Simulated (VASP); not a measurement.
# H18CO9 in VASP: notebook

H18CO9 is run at these levels: PBE; tasks: single point.

All numbers are computed with VASP 6.6.1; they aren't measurements. Logs are shortened: lines on timing, memory, paths and dates and some standing lists are left out, and cuts for length are marked.

## 1. The cell of the first run

The cell holds a disordered packing, 28 atoms: a = 6.702 Å, b = 6.702 Å, c = 6.702 Å, α = 90.00°, β = 90.00°, γ = 90.00°.

## 2. Single point, PBE

File INCAR:

```
SYSTEM = H18CO9
PREC = Accurate ; ENCUT = 520
EDIFF = 1E-6 ; ISMEAR = -1
SIGMA = 0.02 ; LREAL = .FALSE.
LASPH = .TRUE. ; NELM = 120
ALGO = Normal ; ISIF = 2
LWAVE = .FALSE. ; LCHARG = .FALSE.
GGA = PE ; NBANDS = 58
GGA_COMPAT = .FALSE.
```

File KPOINTS:

```
regular mesh
0
G
  1 1 1
  0 0 0
```

File POSCAR:

```
H18CO9
1.0
    6.7017590000      0.0000000000      0.0000000000
    0.0000000000      6.7017590000      0.0000000000
    0.0000000000      0.0000000000      6.7017590000
O H C
9 18 1
Direct
    0.3848392638      0.8729797655      0.7349115359
    0.5026143136      0.3251086767      0.2589320207
    0.5949184386      0.6965633948      0.0543737846
    0.7166924385      0.4379745676      0.7184382488
    0.7617552347      0.0176073177      0.5666273586
    0.9920082175      0.6512916982      0.5463043359
    0.0201588866      0.4674593640      0.1413211069
    0.7958955253      0.0654902690      0.1264891799
    0.2008278722      0.0543887060      1.0361011191
    0.4739949616      0.9351574713      0.6499338457
    0.3388065730      0.7867486730      0.6257163231
    0.3612633638      0.3214827630      0.2279103143
    0.5127161392      0.3705594307      0.3957617694
    0.5846823200      0.5702383509      0.1144028008
    0.4709211417      0.7577264417     -0.0048494731
    0.7189306569      0.2986081714      0.6906246554
    0.6874613068      0.4618936611      0.8508512467
    0.7619641351      0.0652216828      0.4290366156
    0.8623706105     -0.0902151211      0.5415593130
    0.9950671160      0.5502286788      0.4474944563
    0.9312331285      0.5850105920      0.6556935276
    0.1135224349      0.5466176865      0.0604169741
    0.0127727661      0.3152754374      0.1073449523
    0.7560552386     -0.0766067535      0.1162978257
    0.6727785944      0.1487370704      0.1122242683
    0.1235347317      0.1800422844      0.7862413435
    0.0468533709     -0.0900808280      0.8268277030
    0.1391873387      0.0500764053      0.8713831697
```

Potentials or basis: VASP PAW PBE potentials, release 64 (O, H, C).

On the command line:

```bash
$ cat potpaw_PBE.64/O/POTCAR potpaw_PBE.64/H/POTCAR potpaw_PBE.64/C/POTCAR > POTCAR
$ mpirun -np 1 vasp_gam > vasp.out
```

OUTCAR:

```text
SYSTEM = H18CO9
   PREC = Accurate
   ENCUT = 520
   EDIFF = 1E-6
   ISMEAR = -1
   LREAL = .FALSE.
   LASPH = .TRUE.
   NELM = 120
   ISIF = 2
   GGA = PE

 ion  position               nearest neighbor table
   1  0.385  0.873  0.735-  10 0.92  11 0.98
   2  0.503  0.325  0.259-  13 0.97  12 0.97
   3  0.595  0.697  0.054-  14 0.94  15 1.01
   4  0.717  0.438  0.718-  17 0.92  16 0.95
   5  0.762  0.018  0.567-  18 0.98  19 1.00
   6  0.992  0.651  0.546-  20 0.95  21 0.95
   7  0.020  0.467  0.141-  22 0.98  23 1.05
   8  0.796  0.065  0.126-  24 0.99  25 1.00
   9  0.201  0.054  0.036-  28 1.18
  10  0.474  0.935  0.650-   1 0.92
  11  0.339  0.787  0.626-   1 0.98
  12  0.361  0.321  0.228-   2 0.97
  13  0.513  0.371  0.396-   2 0.97
  14  0.585  0.570  0.114-   3 0.94
[... 11 lines left out ...]
  26  0.124  0.180  0.786-  28 1.05
  27  0.047  0.910  0.827-  28 1.16
  28  0.139  0.050  0.871-  26 1.05  27 1.16   9 1.18

  LATTYP: Found a simple cubic cell.
 ALAT       =     6.7017590000

  Lattice vectors:

 A1 = (   6.7017590000,   0.0000000000,   0.0000000000)
 A2 = (   0.0000000000,   6.7017590000,   0.0000000000)
 A3 = (   0.0000000000,   0.0000000000,   6.7017590000)

Analysis of symmetry for initial positions (statically):
=====================================================================
 Subroutine PRICEL returns:
 Original cell was already a primitive cell.

 Routine SETGRP: Setting up the symmetry group for a
 simple cubic supercell.

 Subroutine GETGRP returns: Found  1 space group operations
 (whereof  1 operations were pure point group operations)
 out of a pool of 48 trial point group operations.

The static configuration has the point symmetry C_1 .

Analysis of symmetry for dynamics (positions and initial velocities):
=====================================================================
 Subroutine PRICEL returns:
 Original cell was already a primitive cell.

 Routine SETGRP: Setting up the symmetry group for a
 simple cubic supercell.

 Subroutine GETGRP returns: Found  1 space group operations
 (whereof  1 operations were pure point group operations)
 out of a pool of 48 trial point group operations.

The dynamic configuration has the point symmetry C_1 .

 Subroutine INISYM returns: Found  1 space group operations
 (whereof  1 operations are pure point group operations),
 and found     1 'primitive' translations

----------------------------------------------------------------------------------------

                                     Primitive cell

  volume of cell :     300.9999

  direct lattice vectors                    reciprocal lattice vectors
     6.701759000  0.000000000  0.000000000     0.149214557  0.000000000  0.000000000
     0.000000000  6.701759000  0.000000000     0.000000000  0.149214557  0.000000000
     0.000000000  0.000000000  6.701759000     0.000000000  0.000000000  0.149214557

  length of vectors
     6.701759000  6.701759000  6.701759000     0.149214557  0.149214557  0.149214557

  position of ions in fractional coordinates (direct lattice)
     0.384839264  0.872979765  0.734911536
     0.502614314  0.325108677  0.258932021
     0.594918439  0.696563395  0.054373785
     0.716692438  0.437974568  0.718438249
     0.761755235  0.017607318  0.566627359
     0.992008218  0.651291698  0.546304336
[... 20 lines left out ...]
     0.046853371  0.909919172  0.826827703
     0.139187339  0.050076405  0.871383170

  ion indices of the primitive-cell ions
   primitive index   ion index
                 1           1
                 2           2
                 3           3
                 4           4
                 5           5
                 6           6
[... 20 lines left out ...]
                27          27
                28          28

----------------------------------------------------------------------------------------

 KPOINTS: regular mesh

Automatic generation of k-mesh.
 Grid dimensions read from file:
 generate k-points for:    1    1    1

 Generating k-lattice:

[... 41 lines left out ...]
   TEBEG  =    0.0;   TEEND  =   0.0 temperature during run
   PSTRESS=    0.0 pullay stress
   NELECT =      76.0000    total number of electrons
   NUPDOWN=      -1.0000    fix difference up-down
   EMIN   =  10.00;   EMAX   =-10.00  energy-range for DOS
   EFERMI =   0.00;   METHOD = LEGACY
   ISMEAR =    -1;   SIGMA  =   0.02  broadening in eV -4-tet -1-fermi 0-gaus
   EFERMI_NEDOS =   21; number of points for ismear=-14 and -15
   IALGO  =     38    algorithm
   IMIX   =      4    mixing-type and parameters
     AMIX     =   0.40;   BMIX     =  1.00
     AMIX_MAG =   1.60;   BMIX_MAG =  1.00
  volume/ion in A,a.u.               =      10.75        72.54
  Fermi-wavevector in a.u.,A,eV,Ry     =   1.034722  1.955342 14.567086  1.070651
  Thomas-Fermi vector in A             =   2.169031
   LORBIT       =      0    0 simple, 1 ext, 2 COOP (PROOUT), +10 PAW based schemes
   GGA     = PE    functional components
   LHFCALC =     F    Hartree Fock is set to
   AEXX    =    0.0000 exact exchange contribution
   IVDW    =     0    specifies the selected vdW correction
   LEPSILON=     F    determine dielectric tensor
   LRPA    =     F    only Hartree local field effects (RPA)
 non-spin polarized calculation
  energy-cutoff  :      520.00
  volume of cell :      301.00
 maximum number of plane-waves:      4109
 NGX is ok and might be reduce to    50

 number of electron      76.0000030 magnetization

 Free energy of the ion-electron system (eV)
  ---------------------------------------------------
  ext. energy  EPLUGINS =         0.00000000
  ---------------------------------------------------
  free energy    TOTEN  =      -137.33377768 eV

  energy without entropy =     -137.33377768  energy(sigma->0) =     -137.33377768

 E-fermi :  -2.0470     XC(G=0):  -6.6542

 val. band max:       -2.5347714017   @ k =   0.0000   0.0000   0.0000
 cond. band min:       0.8718553833   @ k =   0.0000   0.0000   0.0000
 fundamental gap:      3.4066267850
 Fermi energy:        -2.0469965239

 k-point     1 :       0.0000    0.0000    0.0000
  band No.  band energies     occupation
      1     -23.5485      2.00000
      2     -23.0637      2.00000
      3     -22.9603      2.00000
      4     -22.7619      2.00000
      5     -22.1025      2.00000
      6     -21.8787      2.00000
[... 42 lines left out ...]
     49       6.2317      0.00000
     50       6.6139      0.00000
 [bands above 50 left out]

------------------------ aborting loop because EDIFF is reached ----------------------------------------

  FORCE on cell =-STRESS in cart. coord.  units (eV):
  Direction    XX          YY          ZZ          XY          YZ          ZX
  --------------------------------------------------------------------------------------
  -------------------------------------------------------------------------------------
  Total        3.3788040      0.7620046     12.4640744      1.6095902     -1.9955301     -1.6235740
  in kB       17.9848642      4.0560356     66.3443885      8.5676061    -10.6219060     -8.6420395
  external PRESSURE =      29.4617628 kB  Pullay stress =       0.0000000 kB

 VOLUME and BASIS-vectors are now :
 -----------------------------------------------------------------------------
  energy-cutoff  :      520.00
  volume of cell :      301.00
      direct lattice vectors                 reciprocal lattice vectors
     6.701759000  0.000000000  0.000000000     0.149214557  0.000000000  0.000000000
     0.000000000  6.701759000  0.000000000     0.000000000  0.149214557  0.000000000
     0.000000000  0.000000000  6.701759000     0.000000000  0.000000000  0.149214557

 POSITION                                       TOTAL-FORCE (eV/Angst)
 -----------------------------------------------------------------------------------
      2.57910      5.85050      4.92520        -1.806527     -1.804258      0.057723
      3.36840      2.17880      1.73530         0.109239      0.233353     -0.232979
      3.98700      4.66820      0.36440         0.030923      2.733358     -1.391343
      4.80310      2.93520      4.81480         0.319958      0.478092     -2.786646
      5.10510      0.11800      3.79740         0.558280     -0.372198     -0.541788
      6.64820      4.36480      3.66120         1.384877      1.949938     -0.117227
[... 20 lines left out ...]
      0.31400      6.09806      5.54120         0.691408      1.214107     -0.306814
      0.93280      0.33560      5.83980        -3.076518     -3.413031     -1.640799
 -----------------------------------------------------------------------------------
    total drift:                                0.001958     -0.003214     -0.002359

  FREE ENERGIE OF THE ION-ELECTRON SYSTEM (eV)
  ---------------------------------------------------
  free  energy   TOTEN  =      -137.3337776775 eV

  energy  without entropy=     -137.3337776775  energy(sigma->0) =     -137.33377768
```

It used 32 s of CPU time on 1 thread of Intel(R) Xeon(R) Processor (Emerald Rapids), with other jobs on the host.

Results:

| Item | Value |
| --- | --- |
| Free energy | -137.3338 eV |
| Pressure | 2.9 GPa |
| Largest force | 4.879 eV/Å |

Forces on the atoms (eV/Å):
```
O   -1.807 -1.804  0.058
O    0.109  0.233 -0.233
O    0.031  2.733 -1.391
O    0.320  0.478 -2.787
O    0.558 -0.372 -0.542
O    1.385  1.950 -0.117
O   -0.160 -1.793  0.047
O   -0.652  0.595  0.107
O    2.212  0.695  4.193
H    3.287  2.291 -1.161
H   -1.045 -0.700  0.655
H   -0.400 -0.249 -0.072
H    0.093  0.144  0.295
H   -0.924 -1.623  1.105
H    1.065 -1.070  0.463
H    0.250 -1.490  0.094
H   -0.720  0.563  2.812
H   -0.344  0.449 -0.565
H   -0.506 -0.093  0.811
H    0.057 -0.751 -1.583
H   -1.083 -0.687  1.170
H   -0.374 -0.915  0.050
H    0.527  2.468  0.152
H   -0.253  0.329 -0.188
H    0.689 -0.884  0.405
H    0.070  1.703 -1.831
H    0.691  1.214 -0.307
C   -3.077 -3.413 -1.641
```

Stress tensor (GPa, compression positive):
```
 1.80  0.86 -0.86
 0.86  0.41 -1.06
-0.86 -1.06  6.63
```

Caveat: the k points lie up to 0.94 Å⁻¹ apart, too coarse for converged energies, forces and pressures.

## 3. Single point, PBE

File INCAR:

```
SYSTEM = H18CO9
ALGO = Normal
EDIFF = 1E-6
ENCUT = 520
GGA = PE
GGA_COMPAT = .FALSE.
ISIF = 2
ISMEAR = -1
LASPH = .TRUE.
LCHARG = .TRUE.
LELF = .TRUE.
LREAL = .FALSE.
LVHAR = .TRUE.
LWAVE = .FALSE.
NBANDS = 58
NELM = 120
PREC = Accurate
SIGMA = 0.02
```

File KPOINTS:

```
k-points
0
G
  1 1 1
  0 0 0
```

File POSCAR:

```
H18CO9
1.0
    6.7017590000      0.0000000000      0.0000000000
    0.0000000000      6.7017590000      0.0000000000
    0.0000000000      0.0000000000      6.7017590000
O H C
9 18 1
Direct
    0.4130706580      0.8697418096      0.6676008493
    0.5022561987      0.3960154342      0.3026369644
    0.5784899159      0.6648702229     -0.0066848122
    0.7016068468      0.4122201350      0.6864466478
    0.7785866367     -0.0013280096      0.5317111523
    1.0077354318      0.6626618474      0.5142232062
   -0.0242622870      0.4969441605      0.1572124572
    0.7424468710      0.0781436635      0.1454991145
    0.2301783756      0.1100457358      1.0454419504
    0.5326362825      0.8679959993      0.5845927912
    0.3088741329      0.7797803532      0.6052440859
    0.3609947776      0.3921507771      0.3235866882
    0.5611511843      0.3970151717      0.4428688050
    0.5083590741      0.5950974960      0.1057632780
    0.4699363257      0.7420290703     -0.0833214086
    0.7386269784      0.2782105414      0.7235264652
    0.6544102824      0.4863051626      0.8002973548
    0.7556672808      0.0450329533      0.3921209342
    0.8910944127     -0.1037638029      0.5264289569
    0.9882032463      0.5774603354      0.3843468558
    0.9373210824      0.5725213336      0.6029461817
    0.0017607318      0.6213741795      0.0845449680
    0.0864250714      0.4111905546      0.1088669408
    0.6437712845     -0.0262319191      0.1193716456
    0.6670785983      0.1936208091      0.1975153090
    0.1558247618      0.0677284874      0.7430138864
    0.1381577583     -0.1406645628      0.9189676919
    0.1802959492      0.0187115054      0.9029271270
```

Potentials or basis: VASP PAW PBE potentials, release 64 (O, H, C).

On the command line:

```bash
$ cat potpaw_PBE.64/O/POTCAR potpaw_PBE.64/H/POTCAR potpaw_PBE.64/C/POTCAR > POTCAR
$ mpirun -np 1 vasp_gam > vasp.out
```

It took 41 s on 1 thread of Intel Xeon 8481C, shared host; peak memory 0.32 GiB.

It converged, with:

```
Free energy   : -138.6020 eV
Pressure      : 0.0 GPa
Largest force : 3.583 eV/Å
```

Forces on the atoms (eV/Å):
```
O   -1.670 -1.355 -0.219
O    1.057  0.130  1.076
O   -1.911  0.714 -0.153
O    0.371  0.000 -1.542
O    0.533 -0.492  0.437
O    0.471 -0.985 -1.341
O    1.042 -0.199 -0.639
O   -0.167  0.231  0.074
O    0.930  2.218  2.074
H    0.815  0.343 -0.189
H    0.939  0.810  0.348
H   -0.754 -0.337  0.173
H   -0.258  0.252 -0.742
H    0.824  0.176 -0.474
H    1.461 -0.804  0.399
H    0.015 -0.621  0.170
H   -0.393  0.516  1.173
H    0.661 -0.555  0.256
H   -1.150  0.575 -0.277
H    0.474  1.327  0.873
H   -0.561 -0.153  0.780
H   -0.419 -0.025  0.104
H   -0.615 -0.133  0.236
H    0.085 -0.006 -0.159
H   -0.302  0.052 -0.575
H    0.103  0.540  0.855
H   -0.037 -0.575  0.068
C   -1.544 -1.642 -2.785
```

Stress tensor (GPa, compression positive):
```
-0.65  0.15 -0.87
 0.15 -0.03  0.10
-0.87  0.10  0.76
```

Levels at points of the mesh, in eV from the Fermi level:
```csv
k point,band 36,band 37,band 38,band 39,band 40,band 41
"(0.00, 0.00, 0.00)",-1.14,-0.84,-0.49,3.53,3.66,6.14
```

Caveat: the k points lie up to 0.94 Å⁻¹ apart, too coarse for converged energies, forces and pressures; the atoms stand as in a frame of molecular dynamics.

## 4. Single point, PBE

File INCAR:

```
PREC = Accurate ; ENCUT = 520
EDIFF = 1E-6 ; ISMEAR = -1
SIGMA = 0.02 ; LREAL = False
LASPH = True ; NELM = 120
ALGO = Normal ; ISIF = 2
LWAVE = False ; LCHARG = False
GGA = PE ; NBANDS = 58
GGA_COMPAT = False
```

File KPOINTS:

```
Automatic mesh
0
Gamma
  1 1 1
```

File POSCAR:

```
H18CO9
1.0
    6.7017590000      0.0000000000      0.0000000000
    0.0000000000      6.7017590000      0.0000000000
    0.0000000000      0.0000000000      6.7017590000
O H C
9 18 1
Direct
    0.4382580752      0.8541787313      0.7326733176
    0.4621920902      0.3034278016      0.2782553058
    0.6021255017      0.7141259481      0.0849329258
    0.6862377474      0.4021929168      0.7325091815
    0.7558761812      0.0094005171      0.5704770941
    0.9895610988      0.6667204834      0.5770872990
   -0.0157272143      0.4534033528      0.1560485837
    0.7971936920      0.0832020370      0.1633600970
    0.1958291845      0.0718766521      1.0094961636
    0.5264587998      0.9429912356      0.6458155240
    0.3746777525      0.7653513055      0.6368477291
    0.3579060363      0.2173459237      0.2094823165
    0.4572232454      0.2870888076      0.4228740544
    0.5019726911      0.6334008728      0.1720145413
    0.5267273860      0.7454460836     -0.0507627923
    0.7024275269      0.2652437964      0.6839995291
    0.6549176119      0.4269476118      0.8801868286
    0.7986410732      0.0665795353      0.4424360828
    0.8208889636     -0.1233705957      0.5903077088
    0.9782058710      0.6589613264      0.4246944720
    0.8914226847      0.5767441055      0.6528733725
    0.0706530927      0.4231724835      0.2716898653
   -0.0664004778      0.3252131269      0.1178795000
    0.7253618043     -0.0461072981      0.1639718766
    0.6828505770      0.1698956945      0.1863391387
    0.0804714106      0.1176855211      0.7291070896
   -0.0367515454     -0.0961687820      0.9150582705
    0.0697876483      0.0276494574      0.8761132712
```

On the command line:

```bash
$ cat potpaw_PBE.64/O/POTCAR potpaw_PBE.64/H/POTCAR potpaw_PBE.64/C/POTCAR > POTCAR
$ mpirun -np 1 vasp_gam > vasp.out
```

It took 48 s on 1 thread of Intel Xeon 8481C, shared host; peak memory 0.32 GiB.

Results (log left out):

- Free energy: -137.7235 eV
- Pressure: -2.8 GPa
- Largest force: 3.484 eV/Å

Forces in eV/Å, atoms in the order of the input:
```
O    0.228  0.403 -0.852
O   -0.806 -0.501 -0.743
O   -2.443 -0.922 -0.439
O   -0.231  1.426  1.029
O   -0.391  0.396  0.272
O   -0.515 -0.057 -0.886
O    0.933  1.074  1.052
O   -0.316 -0.319  0.498
O   -1.702 -0.398 -1.625
H   -0.209 -0.817  0.788
H   -0.159 -0.135  0.184
H    0.784  0.668  0.742
H   -0.264 -0.142 -0.205
H    1.626  1.195 -1.520
H    0.806 -0.086  1.751
H    0.071 -0.359  1.076
H    0.461 -0.904 -1.974
H    0.160 -0.517 -0.389
H    0.356  0.381 -0.316
H   -0.479 -0.468  2.117
H    0.581  0.242 -1.376
H   -0.307 -0.021 -0.727
H   -0.203 -0.888 -0.172
H    0.231 -0.515 -0.469
H   -0.598  0.776  0.150
H   -0.581 -1.042  0.971
H    0.258  0.578 -0.911
C    2.708  0.954  1.973
```

Stress tensor (GPa, compression positive):
```
-1.17 -2.09 -0.82
-2.09 -1.07  1.07
-0.82  1.07 -6.06
```

Levels at points of the mesh, in eV from the Fermi level:
```
           k point  band 34  band 35  band 36  band 37  band 38  band 39  band 40  band 41  band 42  band 43
(0.00, 0.00, 0.00)    -2.02    -1.72    -1.56    -1.43    -0.49     2.97     3.09     5.84     6.09     6.40
```

Caveat: the k points lie up to 0.94 Å⁻¹ apart, too coarse for converged energies, forces and pressures.

## 5. Summary

| cell | pressure (GPa) | largest force (eV/Å) |
| --- | --- | --- |
| as given, atomic positions A | 2.9 | 4.88 |
| as given, atomic positions B | 0.0 | 3.58 |
| as given, atomic positions C | -2.8 | 3.48 |

Alike in all rows: task single point; level PBE; potentials or basis VASP PAW PBE potentials, release 64 (O, H, C); no spin polarisation; k mesh 1 × 1 × 1; cutoff (eV) 520; smearing fermi-dirac 0.02 eV.

Caveats: all runs use coarse meshes; the atoms stand as in a frame of molecular dynamics (at least some runs).

Total energies depend on the potentials used, so only differences within one code and one set of settings carry meaning.
